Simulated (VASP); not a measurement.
ZnS, 2 atoms in the cell. It takes space group F-43m (No. 216, cubic). Conventional cell: a = 5.389 Å, b = 5.389 Å, c = 5.389 Å, α = 90.00°, β = 90.00°, γ = 90.00°. Zn (site symmetry -43m) has 4 S at 2.33 Å within 3.1 Å. S (site symmetry -43m) has 4 Zn at 2.33 Å within 3.1 Å. 

| Item | Value |
| --- | --- |
| Program | VASP 6.6.1 |
| Task | single point |
| Functional | r2SCAN |
| Potentials or basis | VASP PAW PBE potentials, release 64 (Zn, S) |
| Cutoff | 550 eV |
| k mesh | 10 × 10 × 10 |
| Occupations | gaussian, width 0.02 eV |
| Spin | collinear spin |
| Starting moments | [0.2, 0.2] μB |
| Dipole correction | no |
| Further INCAR settings | ALGO = Normal; EDIFF = 1e-06; NBANDS = 20 |

Potentials or basis: VASP PAW PBE potentials, release 64 (Zn, S).

Command:

```sh
$ cat potpaw_PBE.64/Zn/POTCAR potpaw_PBE.64/S/POTCAR > POTCAR
$ cp INCAR.step1 INCAR
$ mpirun -np 1 vasp_std > vasp.out
$ cp INCAR.step2 INCAR
$ mpirun -np 1 vasp_std > vasp.out
```

Hardware: 1 thread of Intel Xeon 8259CL, with other jobs on the host.

Problem. How long does it take, and how much memory?

Solution. It took 8.4 min on 1 thread of Intel Xeon 8259CL, on a shared host, peak memory 0.24 GiB. Counts: k points 47.
